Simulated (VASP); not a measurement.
# WSe3 (Fm-3m) in VASP: single point with PBE

Aim: the single point of WSe3 with PBE.

All numbers are computed with VASP 6.6.1; they aren't measurements. Logs are shortened: lines on timing, memory, paths and dates and some standing lists are left out, and cuts for length are marked.

## (1) The cell of the first run

Symmetry: Fm-3m, No. 225, cubic system. The conventional cell has a = 6.545 Å, b = 6.545 Å, c = 6.545 Å, α = 90.00°, β = 90.00°, γ = 90.00°. Within 3.7 Å of W (site symmetry m-3m) lie 14 Se at 2.83 to 3.27 Å. Se (site symmetry m-3m) has 8 Se at 2.83 Å and 6 W at 3.27 Å within 3.7 Å. Se (site symmetry -43m) has 4 W at 2.83 Å and 10 Se at 2.83 to 3.27 Å within 3.7 Å.

## (2) Single point, PBE

INCAR reads:

```
PREC = Accurate ; ENCUT = 500
EDIFF = 1E-6 ; ISMEAR = 1
SIGMA = 0.1 ; LREAL = False
LASPH = True ; NELM = 120
ALGO = Normal ; ISIF = 2
LWAVE = False ; LCHARG = False
GGA = PE ; NBANDS = 24
GGA_COMPAT = False
```

KPOINTS reads:

```
Automatic mesh
0
Gamma
  12 12 12
```

POSCAR reads:

```
WSe3
1.0
    0.0000000000      3.2724364563      3.2724364563
    3.2724364563      0.0000000000      3.2724364563
    3.2724364563      3.2724364563      0.0000000000
W Se
1 3
Direct
    0.0000000000      0.0000000000      0.0000000000
    0.5000000000      0.5000000000      0.5000000000
    0.2500000000      0.2500000000      0.2500000000
    0.7500000000      0.7500000000      0.7500000000
```

Potentials or basis: VASP PAW PBE potentials, release 64 (W_sv, Se).

On the command line:

```sh
$ cat potpaw_PBE.64/W_sv/POTCAR potpaw_PBE.64/Se/POTCAR > POTCAR
$ mpirun -np 1 vasp_std > vasp.out
```

OUTCAR:

```text
PREC = Accurate
   ENCUT = 500
   EDIFF = 1E-6
   ISMEAR = 1
   LREAL = False
   LASPH = True
   NELM = 120
   ISIF = 2
   GGA = PE

 ion  position               nearest neighbor table
   1  0.000  0.000  0.000-   4 2.83   4 2.83   4 2.83   3 2.83   4 2.83   3 2.83   3 2.83   3 2.83

   2  0.500  0.500  0.500-
   3  0.250  0.250  0.250-   1 2.83   1 2.83   1 2.83   1 2.83
   4  0.750  0.750  0.750-   1 2.83   1 2.83   1 2.83   1 2.83

  LATTYP: Found a face centered cubic cell.
 ALAT       =     6.5448729126

  Lattice vectors:

 A1 = (   0.0000000000,   3.2724364563,   3.2724364563)
 A2 = (   3.2724364563,   0.0000000000,   3.2724364563)
 A3 = (   3.2724364563,   3.2724364563,   0.0000000000)

Analysis of symmetry for initial positions (statically):
=====================================================================
 Subroutine PRICEL returns:
 Original cell was already a primitive cell.

 Routine SETGRP: Setting up the symmetry group for a
 face centered cubic supercell.

 Subroutine GETGRP returns: Found 48 space group operations
 (whereof 48 operations were pure point group operations)
 out of a pool of 48 trial point group operations.

The static configuration has the point symmetry O_h .

Analysis of symmetry for dynamics (positions and initial velocities):
=====================================================================
 Subroutine PRICEL returns:
 Original cell was already a primitive cell.

 Routine SETGRP: Setting up the symmetry group for a
 face centered cubic supercell.

 Subroutine GETGRP returns: Found 48 space group operations
 (whereof 48 operations were pure point group operations)
 out of a pool of 48 trial point group operations.

The dynamic configuration has the point symmetry O_h .

 Subroutine INISYM returns: Found 48 space group operations
 (whereof 48 operations are pure point group operations),
 and found     1 'primitive' translations

----------------------------------------------------------------------------------------

                                     Primitive cell

  volume of cell :      70.0880

  direct lattice vectors                    reciprocal lattice vectors
     0.000000000  3.272436456  3.272436456    -0.152791355  0.152791355  0.152791355
     3.272436456  0.000000000  3.272436456     0.152791355 -0.152791355  0.152791355
     3.272436456  3.272436456  0.000000000     0.152791355  0.152791355 -0.152791355

  length of vectors
     4.627924019  4.627924019  4.627924019     0.264642390  0.264642390  0.264642390

  position of ions in fractional coordinates (direct lattice)
     0.000000000  0.000000000  0.000000000
     0.500000000  0.500000000  0.500000000
     0.250000000  0.250000000  0.250000000
     0.750000000  0.750000000  0.750000000

  ion indices of the primitive-cell ions
   primitive index   ion index
                 1           1
                 2           2
                 3           3
                 4           4

----------------------------------------------------------------------------------------

 KPOINTS: Automatic mesh

Automatic generation of k-mesh.
 Grid dimensions read from file:
 generate k-points for:   12   12   12

 Generating k-lattice:

  Cartesian coordinates                     Fractional coordinates (reciprocal lattice)
    -0.012732613  0.012732613  0.012732613     0.083333333  0.000000000  0.000000000
     0.012732613 -0.012732613  0.012732613     0.000000000  0.083333333  0.000000000
     0.012732613  0.012732613 -0.012732613     0.000000000  0.000000000  0.083333333

  Length of vectors
     0.022053532  0.022053532  0.022053532

  Shift w.r.t. Gamma in fractional coordinates (k-lattice)
     0.000000000  0.000000000  0.000000000

 Subroutine IBZKPT returns following result:
 ===========================================

 Found     72 irreducible k-points:

 Following reciprocal coordinates:
            Coordinates               Weight
  0.000000  0.000000  0.000000      1.000000
  0.083333  0.000000  0.000000      8.000000
  0.166667  0.000000  0.000000      8.000000
  0.250000  0.000000  0.000000      8.000000
  0.333333  0.000000  0.000000      8.000000
  0.416667  0.000000  0.000000      8.000000
[... 16 lines left out ...]
  0.500000  0.166667  0.000000     24.000000
 -0.416667  0.166667  0.000000     24.000000
 [... further k-points ...]
   k-points           NKPTS =     72   k-points in BZ     NKDIM =     72   number of bands    NBANDS=     24
   number of dos      NEDOS =    301   number of ions     NIONS =      4
   total plane-waves  NPLWV =  46656
   dimension x,y,z NGX =    36 NGY =   36 NGZ =   36
   dimension x,y,z NGXF=    72 NGYF=   72 NGZF=   72
   ions per type =               1   3
   NGX,Y,Z   is equivalent  to a cutoff of  12.93, 12.93, 12.93 a.u.
   NGXF,Y,Z  is equivalent  to a cutoff of  25.86, 25.86, 25.86 a.u.
 SYSTEM =  unknown system
   PREC   = accura    normal or accurate (medium, high low for compatibility)
   ISTART =      0    job   : 0-new  1-cont  2-samecut
   ICHARG =      2    charge: 1-file 2-atom 10-const
   ISPIN  =      1    spin polarized calculation?
   LNONCOLLINEAR =      F non collinear calculations
   LSORBIT =      F    spin-orbit coupling
   LASPH  =      T    aspherical Exc in radial PAW
   ENCUT  =  500.0 eV  36.75 Ry    6.06 a.u.   8.44  8.44  8.44*2*pi/ulx,y,z
   NELM   =    120;   NELMIN=  2; NELMDL= -5     # of ELM steps
   EDIFF  = 0.1E-05   stopping-criterion for ELM
   LREAL  =      F    real-space projection
   EDIFFG = 0.1E-04   stopping-criterion for IOM
   NSW    =      0    number of steps for IOM
   IBRION =     -1    ionic relax: 0-MD 1-quasi-New 2-CG
   NFREE  =      0    steps in history (QN), initial steepest desc. (CG)
   ISIF   =      2    stress and relaxation
   ISYM   =      2    0-nonsym 1-usesym 2-fastsym
   POTIM  = 0.5000    time-step for ionic-motion
   TEBEG  =    0.0;   TEEND  =   0.0 temperature during run
   PSTRESS=    0.0 pullay stress
   NELECT =      32.0000    total number of electrons
   NUPDOWN=      -1.0000    fix difference up-down
   EMIN   =  10.00;   EMAX   =-10.00  energy-range for DOS
   EFERMI =   0.00;   METHOD = LEGACY
   ISMEAR =     1;   SIGMA  =   0.10  broadening in eV -4-tet -1-fermi 0-gaus
   EFERMI_NEDOS =   21; number of points for ismear=-14 and -15
   IALGO  =     38    algorithm
   IMIX   =      4    mixing-type and parameters
     AMIX     =   0.40;   BMIX     =  1.00
     AMIX_MAG =   1.60;   BMIX_MAG =  1.00
  volume/ion in A,a.u.               =      17.52       118.24
  Fermi-wavevector in a.u.,A,eV,Ry     =   1.260599  2.382187 21.621150  1.589110
  Thomas-Fermi vector in A             =   2.394100
   LORBIT       =      0    0 simple, 1 ext, 2 COOP (PROOUT), +10 PAW based schemes
   GGA     = PE    functional components
   LHFCALC =     F    Hartree Fock is set to
   AEXX    =    0.0000 exact exchange contribution
   IVDW    =     0    specifies the selected vdW correction
   LEPSILON=     F    determine dielectric tensor
   LRPA    =     F    only Hartree local field effects (RPA)
 non-spin polarized calculation
 Methfessel and Paxton  Order N= 1 SIGMA  =   0.10
  energy-cutoff  :      500.00
  volume of cell :       70.09
 maximum number of plane-waves:      1812
 NGX is ok and might be reduce to    36

 number of electron      32.0000002 magnetization

 Free energy of the ion-electron system (eV)
  ---------------------------------------------------
  ext. energy  EPLUGINS =         0.00000000
  ---------------------------------------------------
  free energy    TOTEN  =       -20.85665428 eV

  energy without entropy =      -20.85419779  energy(sigma->0) =      -20.85583545

 E-fermi :   8.3008     XC(G=0): -11.7530

 val. band max:        8.2982608724   @ k =   0.4167   0.4167   0.0000
 cond. band min:       8.3137527695   @ k =   0.5000   0.0833   0.0000
 fundamental gap:      0.0154918971
 Fermi energy:         8.3008033696

 k-point     1 :       0.0000    0.0000    0.0000
  band No.  band energies     occupation
      1     -66.4643      2.00000
      2     -30.5932      2.00000
      3     -30.5932      2.00000
      4     -30.5932      2.00000
      5      -8.6820      2.00000
      6      -3.9663      2.00000
[... 16 lines left out ...]
     23      15.9930      0.00000
     24      15.9930      0.00000

 k-point     2 :       0.0833    0.0000    0.0000
  band No.  band energies     occupation
      1     -66.4642      2.00000
      2     -30.5936      2.00000
      3     -30.5932      2.00000
      4     -30.5932      2.00000
      5      -8.6192      2.00000
      6      -4.0489      2.00000
[... 16 lines left out ...]
     23      15.9162      0.00000
     24      15.9162      0.00000

 k-point     3 :       0.1667    0.0000    0.0000
  band No.  band energies     occupation
      1     -66.4642      2.00000
      2     -30.5948      2.00000
      3     -30.5934      2.00000
      4     -30.5934      2.00000
      5      -8.4335      2.00000
      6      -4.2871      2.00000
[... 16 lines left out ...]
     23      15.7240      0.00000
     24      15.7240      0.00000

 k-point     4 :       0.2500    0.0000    0.0000
  band No.  band energies     occupation
      1     -66.4642      2.00000
      2     -30.5965      2.00000
      3     -30.5936      2.00000
      4     -30.5936      2.00000
      5      -8.1341      2.00000
      6      -4.6770      2.00000
[... 16 lines left out ...]
     23      15.3585      0.00000
     24      15.3585      0.00000

 k-point     5 :       0.3333    0.0000    0.0000
  band No.  band energies     occupation
      1     -66.4642      2.00000
      2     -30.5982      2.00000
      3     -30.5939      2.00000
      4     -30.5939      2.00000
      5      -7.7398      2.00000
      6      -5.1977      2.00000
[... 451 lines left out ...]
 k-point    22 :       0.4167    0.1667    0.0000
  band No.  band energies     occupation
      1     -66.4642      2.00000
      2     -30.5985      2.00000
      3     -30.5948      2.00000
      4     -30.5944      2.00000
      5      -7.3940      2.00000
      6      -5.3330      2.00000
[... 16 lines left out ...]
     23      14.7227      0.00000
     24      14.9114      0.00000

 k-point    23 :       0.5000    0.1667    0.0000
  band No.  band energies     occupation
      1     -66.4642      2.00000
      2     -30.5992      2.00000
      3     -30.5951      2.00000
      4     -30.5945      2.00000
      5      -6.9756      2.00000
      6      -5.8083      2.00000
[... 16 lines left out ...]
     23      14.5026      0.00000
     24      15.2407      0.00000

 k-point    24 :      -0.4167    0.1667    0.0000
  band No.  band energies     occupation
      1     -66.4642      2.00000
      2     -30.5992      2.00000
      3     -30.5953      2.00000
      4     -30.5943      2.00000
      5      -6.8820      2.00000
      6      -5.9101      2.00000
[... 16 lines left out ...]
     23      14.6068      0.00000
     24      15.5480      0.00000

 [... further k-points ...]
[... 5 lines left out ...]
  --------------------------------------------------------------------------------------
  -------------------------------------------------------------------------------------
  Total        0.0462630      0.0462630      0.0462630      0.0000000     -0.0000000      0.0000000
  in kB        1.0575491      1.0575491      1.0575491      0.0000000     -0.0000000      0.0000000
  external PRESSURE =       1.0575491 kB  Pullay stress =       0.0000000 kB

 VOLUME and BASIS-vectors are now :
 -----------------------------------------------------------------------------
  energy-cutoff  :      500.00
  volume of cell :       70.09
      direct lattice vectors                 reciprocal lattice vectors
     0.000000000  3.272436456  3.272436456    -0.152791355  0.152791355  0.152791355
     3.272436456  0.000000000  3.272436456     0.152791355 -0.152791355  0.152791355
     3.272436456  3.272436456  0.000000000     0.152791355  0.152791355 -0.152791355

 POSITION                                       TOTAL-FORCE (eV/Angst)
 -----------------------------------------------------------------------------------
      0.00000      0.00000      0.00000         0.000000      0.000000     -0.000000
      3.27244      3.27244      3.27244         0.000000      0.000000     -0.000000
      1.63622      1.63622      1.63622        -0.000000     -0.000000      0.000000
      4.90865      4.90865      4.90865         0.000000      0.000000     -0.000000
 -----------------------------------------------------------------------------------
    total drift:                               -0.000000      0.000000      0.000000

  FREE ENERGIE OF THE ION-ELECTRON SYSTEM (eV)
  ---------------------------------------------------
  free  energy   TOTEN  =       -20.8566542803 eV

  energy  without entropy=      -20.8541977904  energy(sigma->0) =      -20.85583545
```

Wall time 3 min (1 thread of Intel Xeon 8481C, shared host); peak memory 0.27 GiB.

Results:

| Item | Value |
| --- | --- |
| Free energy | -20.8567 eV |
| Pressure | 0.1 GPa |
| Band gap on the k mesh | zero (bands 16 and 17 overlap by 1.88 eV) |

Caveat: spin-orbit coupling is left out, which moves the levels of the heavy elements.
